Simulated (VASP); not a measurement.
Here is a VASP 6.6.1 calculation.

File INCAR:

```
PREC = Accurate ; ENCUT = 520
EDIFF = 1E-6 ; ISMEAR = -1
SIGMA = 0.02 ; LREAL = F
LASPH = T ; NELM = 100
ALGO = Normal ; ISIF = 2
LWAVE = F ; LCHARG = F
GGA = PE ; NBANDS = 21
```

File KPOINTS:

```
regular mesh
0
Gamma
  10 10 10
```

File POSCAR:

```
AlGaN2
1.0
    1.3752891224      0.8430914685      4.7706944216
   -1.3752891224      0.8430914685      4.7706944216
    0.0000000000     -1.6861829369      4.7706944216
Al Ga N
1 1 2
Direct
    1.0000000000      0.0000000000      0.0000000000
    0.5000000000      0.5000000000      0.5000000000
    0.2548295978      0.2548295978      0.2508099492
    0.7451704022      0.7451704022      0.7491900508
```

Potentials or basis: VASP PAW PBE potentials, release 64 (Al, Ga_d, N).

Command:

```console
$ cat potpaw_PBE.64/Al/POTCAR potpaw_PBE.64/Ga_d/POTCAR potpaw_PBE.64/N/POTCAR > POTCAR
$ mpirun -np 1 vasp_std > vasp.out
```

Q: What does it give for the largest force?

A: 0.190 eV/Å.

Q: Predict the pressure.

A: 26.3 GPa.

Q: What does it give for the band gap on the k mesh?

A: 2.41 eV, indirect (least direct gap 2.91 eV).

Forces in eV/Å, atoms in the order of the input:
```
Al   0.000  0.000  0.000
Ga   0.000  0.000  0.000
N    0.000  0.003  0.190
N    0.000 -0.003 -0.190
```

Caveat: the cell differs from its parent crystal (uniaxial x strain -5.8%). A k mesh can miss the band edges.

The PBE single point behind this (4 atoms in its input) took 6.3 min on one MPI rank of Intel Xeon Platinum 8375C (Ice Lake). The host was shared with other jobs.
